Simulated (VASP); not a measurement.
## GaN: single point with r2SCAN

Crystal: GaN.

```
Ga N
1.0
     4.50700    0.00000    0.00000
     0.00000   -4.50700    0.00000
     0.00000    0.00000   -4.50700
Ga N
4 4
Direct
  0.00000 0.50000 0.39350
  0.50000 0.00000 0.50000
  0.50000 0.50000 0.00000
  0.00000 0.00000 0.00000
  0.75000 0.75000 0.75000
  0.25000 0.25000 0.75000
  0.25000 0.75000 0.25000
  0.75000 0.25000 0.25000
```

This cell differs from its parent crystal: atom 1 (Ga) moved +0.480 Å along Cartesian [0 0 1].

| Item | Value |
| --- | --- |
| Program | VASP 6.6.1 |
| Task | single point |
| Functional | r2SCAN |
| Potentials or basis | VASP PAW PBE potentials, release 64 (Ga_d, N) |
| Cutoff | 520 eV |
| k mesh | 6 × 6 × 6 |
| Occupations | gaussian, width 0.05 eV |
| Spin | no spin polarisation |

```json
{"Pressure": "6.3 GPa", "Largest force": "7.265 eV/Å", "Band gap on the k mesh": "1.46 eV, direct"}
```

Forces on the atoms (eV/Å):
```
Ga   0.000  0.000 -7.265
Ga   0.000  0.000 -1.529
Ga   0.000  0.000  2.114
Ga   0.000  0.000  2.114
N    0.282  0.282  0.614
N   -0.282 -0.282  0.614
N    2.320 -2.320  1.669
N   -2.320  2.320  1.669
```

Stress tensor (GPa, compression positive):
```
10.16 -8.38  0.00
-8.38 10.16  0.00
 0.00  0.00 -1.42
```

Levels at points of the mesh, in eV from the valence-band top:
```csv
k point,band 34,band 35,band 36,band 37,band 38,band 39
"(0.00, 0.00, 0.00)",-0.46,-0.26,0.00,1.46,2.14,3.66
"(0.50, 0.00, 0.00)",-1.87,-1.55,-1.40,4.15,4.32,6.52
"(0.00, 0.00, 0.50)",-2.70,-1.27,-0.87,4.07,5.33,5.37
"(0.50, 0.50, 0.00)",-2.03,-0.90,-0.39,6.15,6.18,6.31
"(0.00, 0.50, 0.50)",-1.49,-1.20,-0.86,6.12,6.31,6.63
"(0.50, 0.50, 0.50)",-0.89,-0.83,-0.24,4.26,4.61,4.91
```

It took 11 min on 1 thread of Intel(R) Xeon(R) Platinum 8259CL CPU @ 2.50GHz (Skylake/Cascade Lake), with other jobs on the host, peak memory 0.32 GiB.

Caveat: the cell differs from its parent crystal (atom 1 (Ga) moved +0.480 Å along Cartesian [0 0 1]); the PAW data sets were made with another functional, which shifts forces and pressure a little.
